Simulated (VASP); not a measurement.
# Mg (P6_3/mmc) in VASP: single point with PBE

Aim: the single point of Mg with PBE.

Program: VASP 6.6.1. These are calculated values, not measurements. Logs are shortened: lines on timing, memory, paths and dates and some standing lists are left out, and cuts for length are marked.

## Step 1: The cell of the first run

The structure is hexagonal, space group P6_3/mmc (No. 194). The conventional cell has a = 3.210 Å, b = 3.210 Å, c = 5.141 Å, α = 90.00°, β = 90.00°, γ = 120.00°. Mg (site symmetry -6m2) has 12 Mg at 3.17 to 3.21 Å within 4.2 Å.

## Step 2: Single point, PBE

INCAR reads:

```
PREC     = Accurate       # precision mode
ENCUT    = 600            # plane-wave cutoff, eV
EDIFF    = 1E-6           # SCF threshold, eV
ISMEAR   = 0              # smearing method
SIGMA    = 0.1            # smearing width, eV
LREAL    = F              # projectors in reciprocal space
LASPH    = T              # aspherical terms in the spheres
NELM     = 120            # most SCF steps
ALGO     = Normal         # electronic algorithm
ISIF     = 2              # what is computed and relaxed
LWAVE    = F              # write WAVECAR
LCHARG   = T              # write CHGCAR
GGA      = PE             # functional
LELF     = T              # ELF
LVHAR    = T            
NBANDS   = 9              # bands
GGA_COMPAT= F
```

KPOINTS reads:

```
Automatic mesh
0
Gamma
  15 15 8
```

POSCAR reads:

```
Mg
1.0
    3.2097831178      0.0000000000      0.0000000000
   -1.6048915589      2.7797537207      0.0000000000
    0.0000000000      0.0000000000      5.1412065700
Mg
2
Direct
    0.3333333333      0.6666666667      0.2500000000
    0.6666666667      0.3333333333      0.7500000000
```

Potentials or basis: VASP PAW PBE potentials, release 64 (Mg).

Run with:

```sh
$ cat potpaw_PBE.64/Mg/POTCAR > POTCAR
$ mpirun -np 1 vasp_std > vasp.out
```

OUTCAR:

```text
PREC = Accurate
   ENCUT = 600
   EDIFF = 1E-6
   ISMEAR = 0
   LREAL = F
   LASPH = T
   NELM = 120
   ISIF = 2
   GGA = PE

 ion  position               nearest neighbor table
   1  0.333  0.667  0.250-   2 3.17   2 3.17   2 3.17   2 3.17   2 3.17   2 3.17
   2  0.667  0.333  0.750-   1 3.17   1 3.17   1 3.17   1 3.17   1 3.17   1 3.17

  LATTYP: Found a hexagonal cell.
 ALAT       =     3.2097831178
 C/A-ratio  =     1.6017302046

  Lattice vectors:

 A1 = (   3.2097831178,   0.0000000000,   0.0000000000)
 A2 = (  -1.6048915589,   2.7797537207,   0.0000000000)
 A3 = (   0.0000000000,   0.0000000000,   5.1412065700)

Analysis of symmetry for initial positions (statically):
=====================================================================
 Subroutine PRICEL returns:
 Original cell was already a primitive cell.

 Routine SETGRP: Setting up the symmetry group for a
 hexagonal supercell.

 Subroutine GETGRP returns: Found 24 space group operations
 (whereof 12 operations were pure point group operations)
 out of a pool of 24 trial point group operations.

The static configuration has the point symmetry D_3d.
 The point group associated with its full space group is D_6h.

Analysis of symmetry for dynamics (positions and initial velocities):
=====================================================================
 Subroutine PRICEL returns:
 Original cell was already a primitive cell.

 Routine SETGRP: Setting up the symmetry group for a
 hexagonal supercell.

 Subroutine GETGRP returns: Found 24 space group operations
 (whereof 12 operations were pure point group operations)
 out of a pool of 24 trial point group operations.

The dynamic configuration has the point symmetry D_3d.
 The point group associated with its full space group is D_6h.

 Subroutine INISYM returns: Found 24 space group operations
 (whereof 12 operations are pure point group operations),
 and found     1 'primitive' translations

----------------------------------------------------------------------------------------

                                     Primitive cell

  volume of cell :      45.8719

  direct lattice vectors                    reciprocal lattice vectors
     3.209783118  0.000000000  0.000000000     0.311547529  0.179872050  0.000000000
    -1.604891559  2.779753721  0.000000000     0.000000000  0.359744100  0.000000000
     0.000000000  0.000000000  5.141206570     0.000000000  0.000000000  0.194506870

  length of vectors
     3.209783118  3.209783118  5.141206570     0.359744100  0.359744100  0.194506870

  position of ions in fractional coordinates (direct lattice)
     0.333333333  0.666666667  0.250000000
     0.666666667  0.333333333  0.750000000

  ion indices of the primitive-cell ions
   primitive index   ion index
                 1           1
                 2           2

----------------------------------------------------------------------------------------

 KPOINTS: Automatic mesh

Automatic generation of k-mesh.
 Grid dimensions read from file:
 generate k-points for:   15   15    8

 Generating k-lattice:

  Cartesian coordinates                     Fractional coordinates (reciprocal lattice)
     0.020769835  0.011991470  0.000000000     0.066666667  0.000000000  0.000000000
     0.000000000  0.023982940  0.000000000     0.000000000  0.066666667  0.000000000
     0.000000000  0.000000000  0.024313359     0.000000000  0.000000000  0.125000000

  Length of vectors
     0.023982940  0.023982940  0.024313359

  Shift w.r.t. Gamma in fractional coordinates (k-lattice)
     0.000000000  0.000000000  0.000000000

 Subroutine IBZKPT returns following result:
 ===========================================

 Found    135 irreducible k-points:

 Following reciprocal coordinates:
            Coordinates               Weight
  0.000000  0.000000  0.000000      1.000000
  0.066667 -0.000000  0.000000      6.000000
  0.133333 -0.000000  0.000000      6.000000
  0.200000 -0.000000  0.000000      6.000000
  0.266667 -0.000000  0.000000      6.000000
  0.333333 -0.000000  0.000000      6.000000
[... 16 lines left out ...]
  0.333333  0.200000  0.000000     12.000000
  0.400000  0.200000  0.000000      6.000000
 [... further k-points ...]
   k-points           NKPTS =    135   k-points in BZ     NKDIM =    135   number of bands    NBANDS=      9
   number of dos      NEDOS =    301   number of ions     NIONS =      2
   total plane-waves  NPLWV =  32928
   dimension x,y,z NGX =    28 NGY =   28 NGZ =   42
   dimension x,y,z NGXF=    56 NGYF=   56 NGZF=   84
   ions per type =               2
   NGX,Y,Z   is equivalent  to a cutoff of  14.50, 14.50, 13.58 a.u.
   NGXF,Y,Z  is equivalent  to a cutoff of  29.00, 29.00, 27.16 a.u.
 SYSTEM =  unknown system
   PREC   = accura    normal or accurate (medium, high low for compatibility)
   ISTART =      0    job   : 0-new  1-cont  2-samecut
   ICHARG =      2    charge: 1-file 2-atom 10-const
   ISPIN  =      1    spin polarized calculation?
   LNONCOLLINEAR =      F non collinear calculations
   LSORBIT =      F    spin-orbit coupling
   LASPH  =      T    aspherical Exc in radial PAW
   ENCUT  =  600.0 eV  44.10 Ry    6.64 a.u.   6.41  6.41 10.27*2*pi/ulx,y,z
   NELM   =    120;   NELMIN=  2; NELMDL= -5     # of ELM steps
   EDIFF  = 0.1E-05   stopping-criterion for ELM
   LREAL  =      F    real-space projection
   EDIFFG = 0.1E-04   stopping-criterion for IOM
   NSW    =      0    number of steps for IOM
   IBRION =     -1    ionic relax: 0-MD 1-quasi-New 2-CG
   NFREE  =      0    steps in history (QN), initial steepest desc. (CG)
   ISIF   =      2    stress and relaxation
   ISYM   =      2    0-nonsym 1-usesym 2-fastsym
   POTIM  = 0.5000    time-step for ionic-motion
   TEBEG  =    0.0;   TEEND  =   0.0 temperature during run
   PSTRESS=    0.0 pullay stress
   NELECT =       4.0000    total number of electrons
   NUPDOWN=      -1.0000    fix difference up-down
   EMIN   =  10.00;   EMAX   =-10.00  energy-range for DOS
   EFERMI =   0.00;   METHOD = LEGACY
   ISMEAR =     0;   SIGMA  =   0.10  broadening in eV -4-tet -1-fermi 0-gaus
   EFERMI_NEDOS =   21; number of points for ismear=-14 and -15
   IALGO  =     38    algorithm
   IMIX   =      4    mixing-type and parameters
     AMIX     =   0.40;   BMIX     =  1.00
     AMIX_MAG =   1.60;   BMIX_MAG =  1.00
  volume/ion in A,a.u.               =      22.94       154.78
  Fermi-wavevector in a.u.,A,eV,Ry     =   0.725960  1.371865  7.170507  0.527017
  Thomas-Fermi vector in A             =   1.816813
   LORBIT       =      0    0 simple, 1 ext, 2 COOP (PROOUT), +10 PAW based schemes
   GGA     = PE    functional components
   LHFCALC =     F    Hartree Fock is set to
   AEXX    =    0.0000 exact exchange contribution
   IVDW    =     0    specifies the selected vdW correction
   LEPSILON=     F    determine dielectric tensor
   LRPA    =     F    only Hartree local field effects (RPA)
 non-spin polarized calculation
 Gauss-broadening in eV      SIGMA  =   0.10
  energy-cutoff  :      600.00
  volume of cell :       45.87
 maximum number of plane-waves:      1554
 NGX is ok and might be reduce to    28

 number of electron       4.0000000 magnetization

 Free energy of the ion-electron system (eV)
  ---------------------------------------------------
  ext. energy  EPLUGINS =         0.00000000
  ---------------------------------------------------
  free energy    TOTEN  =        -3.01506658 eV

  energy without entropy =       -3.01021269  energy(sigma->0) =       -3.01263964

 E-fermi :   2.6360     XC(G=0):  -8.4938

 val. band max:        2.6220144141   @ k =   0.3333   0.1333   0.1250
 cond. band min:       2.6533724895   @ k =   0.3333   0.1333   0.0000
 fundamental gap:      0.0313580754
 Fermi energy:         2.6360180228

 k-point     1 :       0.0000    0.0000    0.0000
  band No.  band energies     occupation
      1      -4.2974      2.00000
      2       1.0236      2.00000
      3       1.5226      2.00000
      4      13.4398      0.00000
      5      13.4398      0.00000
      6      13.5230      0.00000
      7      13.5230      0.00000
      8      14.5313      0.00000
      9      15.9245      0.00000

 k-point     2 :       0.0667   -0.0000    0.0000
  band No.  band energies     occupation
      1      -4.2107      2.00000
      2       1.1027      2.00000
      3       1.6068      2.00000
      4      11.6864      0.00000
      5      12.4620      0.00000
      6      13.2853      0.00000
      7      14.6274      0.00000
      8      15.3584      0.00000
      9      16.3715      0.00000

 k-point     3 :       0.1333   -0.0000    0.0000
  band No.  band energies     occupation
      1      -3.9508      2.00000
      2       1.3403      2.00000
      3       1.8575      2.00000
      4       9.6577      0.00000
      5      11.5870      0.00000
      6      12.3569      0.00000
      7      14.4242      0.00000
      8      15.1093      0.00000
      9      15.7556      0.00000

 k-point     4 :       0.2000   -0.0000    0.0000
  band No.  band energies     occupation
      1      -3.5193      2.00000
      2       1.7365      2.00000
      3       2.2669      2.00000
      4       7.7180      0.00000
      5      10.8583      0.00000
      6      11.3739      0.00000
      7      12.4924      0.00000
      8      13.7691      0.00000
      9      15.4560      0.00000

 k-point     5 :       0.2667   -0.0000    0.0000
  band No.  band energies     occupation
      1      -2.9184      2.00000
      2       2.2917      2.00000
      3       2.8092      0.01434
      4       5.9314      0.00000
      5      10.2764      0.00000
      6      10.3367      0.00000
      7      10.6770      0.00000
      8      12.5475      0.00000
      9      14.8066      0.00000

 k-point     6 :       0.3333   -0.0000    0.0000
  band No.  band energies     occupation
      1      -2.1514      2.00000
      2       3.0060      0.00000
      3       3.2749      0.00000
      4       4.5130      0.00000
      5       9.0063      0.00000
      6       9.1923      0.00000
      7       9.8407      0.00000
      8      11.6593      0.00000
      9      14.3133      0.00000
[... 169 lines left out ...]
 k-point    21 :       0.2000    0.2000    0.0000
  band No.  band energies     occupation
      1      -1.9818      2.00000
      2       3.1648      0.00000
      3       3.5554      0.00000
      4       5.3704      0.00000
      5       5.9406      0.00000
      6      10.0602      0.00000
      7      10.7291      0.00000
      8      10.9257      0.00000
      9      11.8176      0.00000

 k-point    22 :       0.2667    0.2000    0.0000
  band No.  band energies     occupation
      1      -1.1386      2.00000
      2       3.5327      0.00000
      3       3.9585      0.00000
      4       4.4878      0.00000
      5       5.6260      0.00000
      6       8.7177      0.00000
      7       9.7406      0.00000
      8      10.0726      0.00000
      9      11.1924      0.00000

 k-point    23 :       0.3333    0.2000    0.0000
  band No.  band energies     occupation
      1      -0.1376      2.00000
      2       2.2903      2.00000
      3       4.5083      0.00000
      4       4.9068      0.00000
      5       6.0159      0.00000
      6       7.3224      0.00000
      7       8.5251      0.00000
      8       9.7937      0.00000
      9      10.9132      0.00000

 k-point    24 :       0.4000    0.2000    0.0000
  band No.  band energies     occupation
      1       1.0091      2.00000
      2       1.0159      2.00000
      3       4.5039      0.00000
      4       5.8434      0.00000
      5       6.2314      0.00000
      6       6.4997      0.00000
      7       7.8167      0.00000
      8       9.7057      0.00000
      9      10.8262      0.00000

 [... further k-points ...]

------------------------ aborting loop because EDIFF is reached ----------------------------------------

  FORCE on cell =-STRESS in cart. coord.  units (eV):
  Direction    XX          YY          ZZ          XY          YZ          ZX
  --------------------------------------------------------------------------------------
  -------------------------------------------------------------------------------------
  Total       -0.0340156     -0.0340156     -0.0387980      0.0000000     -0.0000000      0.0000000
  in kB       -1.1880696     -1.1880696     -1.3551053      0.0000000     -0.0000000      0.0000000
  external PRESSURE =      -1.2437482 kB  Pullay stress =       0.0000000 kB

 VOLUME and BASIS-vectors are now :
 -----------------------------------------------------------------------------
  energy-cutoff  :      600.00
  volume of cell :       45.87
      direct lattice vectors                 reciprocal lattice vectors
     3.209783118  0.000000000  0.000000000     0.311547529  0.179872050  0.000000000
    -1.604891559  2.779753721  0.000000000     0.000000000  0.359744100  0.000000000
     0.000000000  0.000000000  5.141206570     0.000000000  0.000000000  0.194506870

 POSITION                                       TOTAL-FORCE (eV/Angst)
 -----------------------------------------------------------------------------------
     -0.00000      1.85317      1.28530        -0.000000      0.000000      0.000000
      1.60489      0.92658      3.85590         0.000000     -0.000000      0.000000
 -----------------------------------------------------------------------------------
    total drift:                               -0.000000      0.000000     -0.000000

  FREE ENERGIE OF THE ION-ELECTRON SYSTEM (eV)
  ---------------------------------------------------
  free  energy   TOTEN  =        -3.0150665808 eV

  energy  without entropy=       -3.0102126893  energy(sigma->0) =       -3.01263964
```

Run time: 59 s. Hardware: 1 thread of Intel Xeon (Emerald Rapids), shared host; peak memory 0.21 GiB.

Results:

```
Free energy            : -3.0151 eV
Pressure               : -0.1 GPa
Band gap on the k mesh : zero (bands 2 and 3 overlap by 2.01 eV)
```

Levels at points of the mesh, in eV from the Fermi level:
```
           k point  band 1  band 2  band 3  band 4  band 5  band 6  band 7
(0.00, 0.00, 0.00)   -6.93   -1.61   -1.11   10.80   10.80   10.89   10.89
(0.00, 0.00, 0.50)   -5.52   -5.52    5.25    5.25   11.56   11.56   11.56
```

The gap in the log of VASP goes by the Fermi energy; the results here count the filled bands.